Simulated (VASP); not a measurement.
Runs of VASP 6.6.1 on CsH. The structure is that of space group I4/mmm (No. 139), or close to it. The cells are those of the table. 

```csv
cell,gap on the mesh (eV),pressure (GPa)
"a = 4.607, b = 4.607, c = 4.328 Å, angles 62.0, 62.0, 56.0°, 2 atoms",(a),(b)
"a = 4.780, b = 4.780, c = 4.869 Å, angles 59.4, 59.4, 61.2°, 2 atoms",2.81,-1.3
"a = 4.607, b = 4.607, c = 4.869 Å, angles 58.1, 58.1, 63.8°, 2 atoms",(c),-0.6
"a = 4.427, b = 4.427, c = 4.689 Å, angles 58.0, 58.0, 64.0°, 2 atoms",2.57,0.5
"a = 4.600, b = 4.600, c = 4.689 Å, angles 59.4, 59.4, 61.3°, 2 atoms",2.73,-0.6
```

Alike in all rows: task single point; level r2SCAN; potentials or basis VASP PAW PBE potentials, release 64 (Cs_sv, H); no spin polarisation; k mesh 6 × 6 × 6; cutoff (eV) 520; smearing gaussian 0.05 eV.

Question: Estimate the missing entries.

Answer: (a) 2.59; (b) 0.4; (c) 2.71.

Caveats: the PAW data sets were made with another functional, which shifts forces and pressure a little; spin-orbit coupling is left out, which moves the levels of the heavy elements.

A k mesh can miss the band edges, and the runs leave out spin-orbit coupling on Cs.

Time and hardware: 5 timed runs behind this (r2SCAN single point; inputs of 2 atoms) took 77 to 86 s of wall time each (median 82 s), on one MPI rank of Intel Xeon 8481C. Launch command: `mpirun -np 1 vasp_std > vasp.out`. The hosts were shared, so the times are rough.
